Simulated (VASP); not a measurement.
# FePb (Pm-3m) in VASP: notebook

The runs below take FePb through single point, relaxation of cell and atoms, with PBE, r2SCAN.

Program: VASP 6.6.1. These are calculated values, not measurements. Logs are shortened: lines on timing, memory, paths and dates and some standing lists are left out, and cuts for length are marked.

## 1. The cell of the first run

The structure is cubic, space group Pm-3m (No. 221). Conventional cell: a = 3.261 Å, b = 3.261 Å, c = 3.261 Å, α = 90.00°, β = 90.00°, γ = 90.00°. Fe (site symmetry m-3m) has 8 Pb at 2.82 Å and 6 Fe at 3.26 Å within 3.7 Å. Pb (site symmetry m-3m) has 8 Fe at 2.82 Å and 6 Pb at 3.26 Å within 3.7 Å.

## 2. Single point, PBE

INCAR

```
SYSTEM = FePb
  PREC = Accurate
  ENCUT = 520
  EDIFF = 1E-6
  ISMEAR = 0
  SIGMA = 0.1
  LREAL = .False.
  LASPH = .True.
  NELM = 80
  ALGO = Normal
  ISIF = 2
  LWAVE = .False.
  LCHARG = .True.
  GGA = PE
  LELF = .True.
  LVHAR = .True.
  NBANDS = 18
```

KPOINTS

```
Automatic mesh
0
Gamma
  12 12 12
  0 0 0
```

POSCAR

```
FePb
1.0
    3.2609609790      0.0000000000      0.0000000000
    0.0000000000      3.2609609790      0.0000000000
    0.0000000000      0.0000000000      3.2609609790
Fe Pb
1 1
Direct
    0.0000000000      0.0000000000      0.0000000000
    0.5000000000      0.5000000000      0.5000000000
```

Potentials or basis: VASP PAW PBE potentials, release 64 (Fe, Pb_d).

Started as:

```console
$ cat potpaw_PBE.64/Fe/POTCAR potpaw_PBE.64/Pb_d/POTCAR > POTCAR
$ mpirun -np 1 vasp_std > vasp.out
```

OUTCAR:

```text
SYSTEM = FePb
   PREC = Accurate
   ENCUT = 520
   EDIFF = 1E-6
   ISMEAR = 0
   LREAL = .False.
   LASPH = .True.
   NELM = 80
   ISIF = 2
   GGA = PE

 ion  position               nearest neighbor table
   1  0.000  0.000  0.000-   2 2.82   2 2.82   2 2.82   2 2.82   2 2.82   2 2.82   2 2.82   2 2.82

   2  0.500  0.500  0.500-   1 2.82   1 2.82   1 2.82   1 2.82   1 2.82   1 2.82   1 2.82   1 2.82

  LATTYP: Found a simple cubic cell.
 ALAT       =     3.2609609790

  Lattice vectors:

 A1 = (   3.2609609790,   0.0000000000,   0.0000000000)
 A2 = (   0.0000000000,   3.2609609790,   0.0000000000)
 A3 = (   0.0000000000,   0.0000000000,   3.2609609790)

Analysis of symmetry for initial positions (statically):
=====================================================================
 Subroutine PRICEL returns:
 Original cell was already a primitive cell.

 Routine SETGRP: Setting up the symmetry group for a
 simple cubic supercell.

 Subroutine GETGRP returns: Found 48 space group operations
 (whereof 48 operations were pure point group operations)
 out of a pool of 48 trial point group operations.

The static configuration has the point symmetry O_h .

Analysis of symmetry for dynamics (positions and initial velocities):
=====================================================================
 Subroutine PRICEL returns:
 Original cell was already a primitive cell.

 Routine SETGRP: Setting up the symmetry group for a
 simple cubic supercell.

 Subroutine GETGRP returns: Found 48 space group operations
 (whereof 48 operations were pure point group operations)
 out of a pool of 48 trial point group operations.

The dynamic configuration has the point symmetry O_h .

 Subroutine INISYM returns: Found 48 space group operations
 (whereof 48 operations are pure point group operations),
 and found     1 'primitive' translations

----------------------------------------------------------------------------------------

                                     Primitive cell

  volume of cell :      34.6766

  direct lattice vectors                    reciprocal lattice vectors
     3.260960979  0.000000000  0.000000000     0.306658070  0.000000000  0.000000000
     0.000000000  3.260960979  0.000000000     0.000000000  0.306658070  0.000000000
     0.000000000  0.000000000  3.260960979     0.000000000  0.000000000  0.306658070

  length of vectors
     3.260960979  3.260960979  3.260960979     0.306658070  0.306658070  0.306658070

  position of ions in fractional coordinates (direct lattice)
     0.000000000  0.000000000  0.000000000
     0.500000000  0.500000000  0.500000000

  ion indices of the primitive-cell ions
   primitive index   ion index
                 1           1
                 2           2

----------------------------------------------------------------------------------------

 KPOINTS: Automatic mesh

Automatic generation of k-mesh.
 Grid dimensions read from file:
 generate k-points for:   12   12   12

 Generating k-lattice:

  Cartesian coordinates                     Fractional coordinates (reciprocal lattice)
     0.025554839  0.000000000  0.000000000     0.083333333  0.000000000  0.000000000
     0.000000000  0.025554839  0.000000000     0.000000000  0.083333333  0.000000000
     0.000000000  0.000000000  0.025554839     0.000000000  0.000000000  0.083333333

  Length of vectors
     0.025554839  0.025554839  0.025554839

  Shift w.r.t. Gamma in fractional coordinates (k-lattice)
     0.000000000  0.000000000  0.000000000

 Subroutine IBZKPT returns following result:
 ===========================================

 Found     84 irreducible k-points:

 Following reciprocal coordinates:
            Coordinates               Weight
  0.000000  0.000000  0.000000      1.000000
  0.083333  0.000000  0.000000      6.000000
  0.166667  0.000000  0.000000      6.000000
  0.250000  0.000000  0.000000      6.000000
  0.333333  0.000000  0.000000      6.000000
  0.416667  0.000000  0.000000      6.000000
[... 16 lines left out ...]
  0.333333  0.333333  0.000000     12.000000
  0.416667  0.333333  0.000000     24.000000
 [... further k-points ...]
   k-points           NKPTS =     84   k-points in BZ     NKDIM =     84   number of bands    NBANDS=     18
   number of dos      NEDOS =    301   number of ions     NIONS =      2
   total plane-waves  NPLWV =  13824
   dimension x,y,z NGX =    24 NGY =   24 NGZ =   24
   dimension x,y,z NGXF=    48 NGYF=   48 NGZF=   48
   ions per type =               1   1
   NGX,Y,Z   is equivalent  to a cutoff of  12.24, 12.24, 12.24 a.u.
   NGXF,Y,Z  is equivalent  to a cutoff of  24.47, 24.47, 24.47 a.u.
 SYSTEM =  FePb
   PREC   = accura    normal or accurate (medium, high low for compatibility)
   ISTART =      0    job   : 0-new  1-cont  2-samecut
   ICHARG =      2    charge: 1-file 2-atom 10-const
   ISPIN  =      1    spin polarized calculation?
   LNONCOLLINEAR =      F non collinear calculations
   LSORBIT =      F    spin-orbit coupling
   LASPH  =      T    aspherical Exc in radial PAW
   ENCUT  =  520.0 eV  38.22 Ry    6.18 a.u.   6.06  6.06  6.06*2*pi/ulx,y,z
   NELM   =     80;   NELMIN=  2; NELMDL= -5     # of ELM steps
   EDIFF  = 0.1E-05   stopping-criterion for ELM
   LREAL  =      F    real-space projection
   EDIFFG = 0.1E-04   stopping-criterion for IOM
   NSW    =      0    number of steps for IOM
   IBRION =     -1    ionic relax: 0-MD 1-quasi-New 2-CG
   NFREE  =      0    steps in history (QN), initial steepest desc. (CG)
   ISIF   =      2    stress and relaxation
   ISYM   =      2    0-nonsym 1-usesym 2-fastsym
   POTIM  = 0.5000    time-step for ionic-motion
   TEBEG  =    0.0;   TEEND  =   0.0 temperature during run
   PSTRESS=    0.0 pullay stress
   NELECT =      22.0000    total number of electrons
   NUPDOWN=      -1.0000    fix difference up-down
   EMIN   =  10.00;   EMAX   =-10.00  energy-range for DOS
   EFERMI =   0.00;   METHOD = LEGACY
   ISMEAR =     0;   SIGMA  =   0.10  broadening in eV -4-tet -1-fermi 0-gaus
   EFERMI_NEDOS =   21; number of points for ismear=-14 and -15
   IALGO  =     38    algorithm
   IMIX   =      4    mixing-type and parameters
     AMIX     =   0.40;   BMIX     =  1.00
     AMIX_MAG =   1.60;   BMIX_MAG =  1.00
  volume/ion in A,a.u.               =      17.34       117.00
  Fermi-wavevector in a.u.,A,eV,Ry     =   1.406706  2.658290 26.923519  1.978823
  Thomas-Fermi vector in A             =   2.529040
   LORBIT       =      0    0 simple, 1 ext, 2 COOP (PROOUT), +10 PAW based schemes
   GGA     = PE    functional components
   LHFCALC =     F    Hartree Fock is set to
   AEXX    =    0.0000 exact exchange contribution
   IVDW    =     0    specifies the selected vdW correction
   LEPSILON=     F    determine dielectric tensor
   LRPA    =     F    only Hartree local field effects (RPA)
 non-spin polarized calculation
 Gauss-broadening in eV      SIGMA  =   0.10
  energy-cutoff  :      520.00
  volume of cell :       34.68
 maximum number of plane-waves:       968
   NGX = 13   NGY = 13   NGZ = 13

 number of electron      21.9999993 magnetization

 Free energy of the ion-electron system (eV)
  ---------------------------------------------------
  ext. energy  EPLUGINS =         0.00000000
  ---------------------------------------------------
  free energy    TOTEN  =       -10.10955831 eV

  energy without entropy =      -10.10455312  energy(sigma->0) =      -10.10705571

 E-fermi :   8.8781     XC(G=0): -12.0974

 val. band max:        8.8766952996   @ k =   0.3333   0.3333   0.3333
 cond. band min:       8.9124692040   @ k =   0.5000   0.4167   0.4167
 fundamental gap:      0.0357739044
 Fermi energy:         8.8781242321

 k-point     1 :       0.0000    0.0000    0.0000
  band No.  band energies     occupation
      1      -8.3908      2.00000
      2      -8.3908      2.00000
      3      -7.8602      2.00000
      4      -7.8602      2.00000
      5      -7.8602      2.00000
      6      -3.6614      2.00000
[... 10 lines left out ...]
     17      18.3540      0.00000
     18      24.4522      0.00000

 k-point     2 :       0.0833    0.0000    0.0000
  band No.  band energies     occupation
      1      -8.3876      2.00000
      2      -8.3620      2.00000
      3      -7.8708      2.00000
      4      -7.8708      2.00000
      5      -7.8585      2.00000
      6      -3.5574      2.00000
[... 10 lines left out ...]
     17      18.9092      0.00000
     18      23.9963      0.00000

 k-point     3 :       0.1667    0.0000    0.0000
  band No.  band energies     occupation
      1      -8.3790      2.00000
      2      -8.2842      2.00000
      3      -7.8995      2.00000
      4      -7.8995      2.00000
      5      -7.8540      2.00000
      6      -3.2453      2.00000
[... 10 lines left out ...]
     17      20.5953      0.00000
     18      23.0324      0.00000

 k-point     4 :       0.2500    0.0000    0.0000
  band No.  band energies     occupation
      1      -8.3671      2.00000
      2      -8.1797      2.00000
      3      -7.9384      2.00000
      4      -7.9384      2.00000
      5      -7.8477      2.00000
      6      -2.7299      2.00000
[... 10 lines left out ...]
     17      22.0182      0.00000
     18      22.2679      0.00000

 k-point     5 :       0.3333    0.0000    0.0000
  band No.  band energies     occupation
      1      -8.3552      2.00000
      2      -8.0775      2.00000
      3      -7.9769      2.00000
      4      -7.9769      2.00000
      5      -7.8415      2.00000
      6      -2.0405      2.00000
[... 10 lines left out ...]
     17      20.8469      0.00000
     18      21.1362      0.00000

 k-point     6 :       0.4167    0.0000    0.0000
  band No.  band energies     occupation
      1      -8.3465      2.00000
      2      -8.0049      2.00000
      3      -8.0049      2.00000
      4      -8.0042      2.00000
      5      -7.8369      2.00000
      6      -1.2940      2.00000
[... 307 lines left out ...]
 k-point    21 :       0.4167    0.2500    0.0000
  band No.  band energies     occupation
      1      -8.2288      2.00000
      2      -8.1409      2.00000
      3      -8.0046      2.00000
      4      -7.9274      2.00000
      5      -7.8601      2.00000
      6      -0.5474      2.00000
[... 10 lines left out ...]
     17      19.9186      0.00000
     18      20.1980      0.00000

 k-point    22 :       0.5000    0.2500    0.0000
  band No.  band energies     occupation
      1      -8.2245      2.00000
      2      -8.1550      2.00000
      3      -8.0154      2.00000
      4      -7.9266      2.00000
      5      -7.8322      2.00000
      6      -0.2079      2.00000
[... 10 lines left out ...]
     17      19.4336      0.00000
     18      19.6234      0.00000

 k-point    23 :       0.3333    0.3333    0.0000
  band No.  band energies     occupation
      1      -8.2119      2.00000
      2      -8.1623      2.00000
      3      -7.9769      2.00000
      4      -7.9689      2.00000
      5      -7.8393      2.00000
      6      -0.6221      2.00000
[... 10 lines left out ...]
     17      20.3042      0.00000
     18      21.0320      0.00000

 k-point    24 :       0.4167    0.3333    0.0000
  band No.  band energies     occupation
      1      -8.2075      2.00000
      2      -8.1939      2.00000
      3      -8.0044      2.00000
      4      -7.9717      2.00000
      5      -7.7634      2.00000
      6      -0.0103      2.00000
[... 10 lines left out ...]
     17      19.7681      0.00000
     18      20.4084      0.00000

 [... further k-points ...]
[... 5 lines left out ...]
  --------------------------------------------------------------------------------------
  -------------------------------------------------------------------------------------
  Total       -0.0122894     -0.0122894     -0.0122894      0.0000000      0.0000000      0.0000000
  in kB       -0.5678107     -0.5678107     -0.5678107      0.0000000      0.0000000      0.0000000
  external PRESSURE =      -0.5678107 kB  Pullay stress =       0.0000000 kB

 VOLUME and BASIS-vectors are now :
 -----------------------------------------------------------------------------
  energy-cutoff  :      520.00
  volume of cell :       34.68
      direct lattice vectors                 reciprocal lattice vectors
     3.260960979  0.000000000  0.000000000     0.306658070  0.000000000  0.000000000
     0.000000000  3.260960979  0.000000000     0.000000000  0.306658070  0.000000000
     0.000000000  0.000000000  3.260960979     0.000000000  0.000000000  0.306658070

 POSITION                                       TOTAL-FORCE (eV/Angst)
 -----------------------------------------------------------------------------------
      0.00000      0.00000      0.00000         0.000000      0.000000      0.000000
      1.63048      1.63048      1.63048         0.000000      0.000000      0.000000
 -----------------------------------------------------------------------------------
    total drift:                                0.000000      0.000000     -0.000000

  FREE ENERGIE OF THE ION-ELECTRON SYSTEM (eV)
  ---------------------------------------------------
  free  energy   TOTEN  =       -10.1095583057 eV

  energy  without entropy=      -10.1045531170  energy(sigma->0) =      -10.10705571
```

It took 21 s on 1 thread of Intel Xeon Platinum 8488C (Sapphire Rapids), shared host; peak memory 0.18 GiB.

Results:

- Free energy: -10.1096 eV
- Pressure: -0.1 GPa
- Band gap on the k mesh: zero (bands 11 and 12 overlap by 0.22 eV)

Levels at points of the mesh, in eV from the Fermi level:
| k point | band 8 | band 9 | band 10 | band 11 | band 12 | band 13 | band 14 | band 15 |
| --- | --- | --- | --- | --- | --- | --- | --- | --- |
| (0.00, 0.00, 0.00) | -1.52 | -0.26 | -0.26 | -0.26 | 2.88 | 2.88 | 2.88 | 6.25 |
| (0.50, 0.00, 0.00) | -1.53 | -1.24 | -1.24 | -0.34 | 0.22 | 7.54 | 7.54 | 8.68 |
| (0.50, 0.50, 0.00) | -3.60 | -1.59 | -0.56 | -0.56 | 0.10 | 0.70 | 2.15 | 8.35 |
| (0.50, 0.50, 0.50) | -3.51 | -3.51 | 0.13 | 0.13 | 3.14 | 3.14 | 3.14 | 3.20 |

Caveat: spin-orbit coupling is left out, which moves the levels of the heavy elements; the run has no spin polarisation. Spin polarisation is off, so any magnetic state and its effect on volume and gap are missing.

## 3. Single point, PBE

This run uses another cell than the first one, of 19.63 Å³/atom.

INCAR

```
PREC     = Accurate       # precision mode
ENCUT    = 520            # plane-wave cutoff, eV
EDIFF    = 1E-6           # SCF threshold, eV
ISMEAR   = 0              # smearing method
SIGMA    = 0.1            # smearing width, eV
LREAL    = False          # projectors in reciprocal space
LASPH    = True           # aspherical terms in the spheres
NELM     = 80             # most SCF steps
ALGO     = Fast           # electronic algorithm
ISIF     = 2              # what is computed and relaxed
LWAVE    = False          # write WAVECAR
LCHARG   = True           # write CHGCAR
GGA      = PE             # functional
LELF     = True           # ELF
LVHAR    = True         
NBANDS   = 18             # bands
```

KPOINTS

```
Automatic mesh
0
Gamma
  12 12 12
```

POSCAR

```
FePb
1.0
    3.3986417989      0.0000000000      0.0000000000
    0.0000000000      3.3986417989      0.0000000000
    0.0000000000      0.0000000000      3.3986417989
Fe Pb
1 1
Direct
    0.0000000000      0.0000000000      0.0000000000
    0.5000000000      0.5000000000      0.5000000000
```

Potentials or basis: VASP PAW PBE potentials, release 64 (Fe, Pb_d).

Started as:

```console
$ cat potpaw_PBE.64/Fe/POTCAR potpaw_PBE.64/Pb_d/POTCAR > POTCAR
$ mpirun -np 1 vasp_std > vasp.out
```

OUTCAR:

```text
PREC = Accurate
   ENCUT = 520
   EDIFF = 1E-6
   ISMEAR = 0
   LREAL = False
   LASPH = True
   NELM = 80
   ISIF = 2
   GGA = PE

 ion  position               nearest neighbor table
   1  0.000  0.000  0.000-   2 2.94   2 2.94   2 2.94   2 2.94   2 2.94   2 2.94   2 2.94   2 2.94

   2  0.500  0.500  0.500-   1 2.94   1 2.94   1 2.94   1 2.94   1 2.94   1 2.94   1 2.94   1 2.94

  LATTYP: Found a simple cubic cell.
 ALAT       =     3.3986417989

  Lattice vectors:

 A1 = (   3.3986417989,   0.0000000000,   0.0000000000)
[... 193 lines left out ...]
      6      -4.2187      2.00000
[... 481 lines left out ...]
      5      -9.1664      2.00000
      6      -1.0937      2.00000
[... 10 lines left out ...]
     17      17.7533      0.00000
     18      17.9929      0.00000

 [... further k-points ...]
[... 5 lines left out ...]
  --------------------------------------------------------------------------------------
  -------------------------------------------------------------------------------------
  Total       -2.4572067     -2.4572067     -2.4572067     -0.0000000     -0.0000000      0.0000000
  in kB     -100.2850247   -100.2850247   -100.2850247     -0.0000000     -0.0000000      0.0000000
  external PRESSURE =    -100.2850247 kB  Pullay stress =       0.0000000 kB

 VOLUME and BASIS-vectors are now :
 -----------------------------------------------------------------------------
  energy-cutoff  :      520.00
  volume of cell :       39.26
      direct lattice vectors                 reciprocal lattice vectors
     3.398641799  0.000000000  0.000000000     0.294235185  0.000000000  0.000000000
     0.000000000  3.398641799  0.000000000     0.000000000  0.294235185  0.000000000
     0.000000000  0.000000000  3.398641799     0.000000000  0.000000000  0.294235185

 POSITION                                       TOTAL-FORCE (eV/Angst)
 -----------------------------------------------------------------------------------
      0.00000      0.00000      0.00000         0.000000      0.000000      0.000000
      1.69932      1.69932      1.69932         0.000000      0.000000      0.000000
 -----------------------------------------------------------------------------------
    total drift:                                0.000000      0.000000      0.000000

  FREE ENERGIE OF THE ION-ELECTRON SYSTEM (eV)
  ---------------------------------------------------
  free  energy   TOTEN  =        -9.9480487055 eV

  energy  without entropy=       -9.9398790986  energy(sigma->0) =       -9.94396390
```

OSZICAR:

```text
N       E                     dE             d eps       ncg     rms          rms(c)
DAV:   1     0.184249112970E+03    0.18425E+03   -0.11078E+04  3088   0.155E+03
DAV:   2    -0.750783738818E+00   -0.18500E+03   -0.17950E+03  3032   0.340E+02
DAV:   3    -0.105924978610E+02   -0.98417E+01   -0.97111E+01  3506   0.976E+01
DAV:   4    -0.108231378655E+02   -0.23064E+00   -0.23048E+00  3564   0.159E+01
DAV:   5    -0.108323571117E+02   -0.92192E-02   -0.92188E-02  3802   0.298E+00    0.878E+00
RMM:   6    -0.140979269817E+02   -0.32656E+01   -0.13291E+01  3277   0.351E+01    0.213E+01
RMM:   7    -0.995997810780E+01    0.41379E+01   -0.42968E+00  3191   0.216E+01    0.158E+00
RMM:   8    -0.995107872358E+01    0.88994E-02   -0.67831E-02  3641   0.247E+00    0.779E-01
RMM:   9    -0.995670436425E+01   -0.56256E-02   -0.46833E-02  3490   0.164E+00    0.892E-01
RMM:  10    -0.994815277999E+01    0.85516E-02   -0.12701E-02  3523   0.164E+00    0.137E-01
RMM:  11    -0.994824048412E+01   -0.87704E-04   -0.14911E-03  3861   0.380E-01    0.131E-01
RMM:  12    -0.994805594314E+01    0.18454E-03   -0.48055E-04  3548   0.284E-01    0.276E-02
RMM:  13    -0.994804970017E+01    0.62430E-05   -0.12766E-04  4449   0.144E-01    0.183E-02
RMM:  14    -0.994804962657E+01    0.73600E-07   -0.45870E-05  4834   0.664E-02    0.825E-03
RMM:  15    -0.994804870552E+01    0.92105E-06   -0.52189E-06  3311   0.200E-02
   1 F= -.99480487E+01 E0= -.99439639E+01  d E =-.816961E-02
```

stdout:

```text
POSCAR found type information on POSCAR FePb
 POSCAR found :  2 types and       2 ions
 scaLAPACK will be used
 LDA part: xc-table for (Slater+PW92), standard interpolation
 POSCAR, INCAR and KPOINTS ok, starting setup
 FFT: planning ... GRIDC
 FFT: planning ... GRID_SOFT
 FFT: planning ... GRID
 WAVECAR not read
 entering main loop
```

Wall time 47 s (1 thread of Intel Xeon Platinum 8488C (Sapphire Rapids), shared host); peak memory 0.2 GiB.

What came out:

```
Free energy            : -9.9480 eV
Pressure               : -10.0 GPa
Band gap on the k mesh : zero (bands 11 and 12 overlap by 0.26 eV)
```

Caveat: the cell stands under tension; spin-orbit coupling is left out, which moves the levels of the heavy elements; the run has no spin polarisation.

[end of part 1 of 2]
